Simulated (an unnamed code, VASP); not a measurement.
Fe2F: VASP beside the unnamed code

```
CELL_PARAMETERS angstrom
5.29743 0.00000 0.00000
0.00000 5.41420 0.00000
0.00000 0.00000 2.57216
ATOMIC_POSITIONS crystal
Fe 0.32329 0.86591 0.50000
Fe 0.82329 0.63409 0.00000
Fe 0.67671 0.13409 0.50000
Fe 0.17671 0.36591 0.00000
F 0.50000 0.50000 0.50000
F 0.00000 0.00000 0.00000
```

Alike in both runs: functional PBE; k mesh 4 × 4 × 6; occupations gaussian, width 0.1 eV; collinear spin.

The unnamed code relaxed the structure, and its values are those at the end. VASP's run is a single point on that final structure, the one shown.

```csv
,VASP,unnamed code
version,VASP 6.6.1,unnamed code
potentials or method,"VASP PAW PBE potentials, release 64 (Fe, F)","scalar-relativistic, plane waves, PAW"
plane-wave cutoff (eV),520,420
valence electrons in the cell,46,78
```

```csv
,VASP,unnamed code,unnamed code less VASP
gap on the k mesh at the Fermi level (eV),none,none,-
pressure (GPa),-0.5,-0.1,+0.40
rms of the force components (eV/Å),0.025,0.016,-0.0094
net moment per atom (μB),2.09,2.10,+0.007
size of the moment on the site where the two differ most (μB),3.06,2.97,-0.094
```

Site moments also hang on the region over which each program counts them. A gap of «none» marks a metal or a gap that the smearing closes. With one functional, cell and mesh, what is left measures potentials, basis and numerics. VASP's potentials hold 46 valence electrons a cell and the unnamed code's 78, so a difference there can come from the potentials and not from the codes.

The k mesh is coarse, so the values compare programs but aren't converged.

Run times:

- unnamed code: 284 s of wall time on 1 thread of an Arm Neoverse V2, started by `dft run input.yaml --threads 1 --pin off --max-ram 2560MiB --backend cpu --events-out ev --progress --plain --runs-dir out`.

Each run was timed once on a shared host, so it is rough. The unnamed code's time covers its whole relaxation, of 18 steps. The unnamed code was a development build. These times show the scale of the cost.
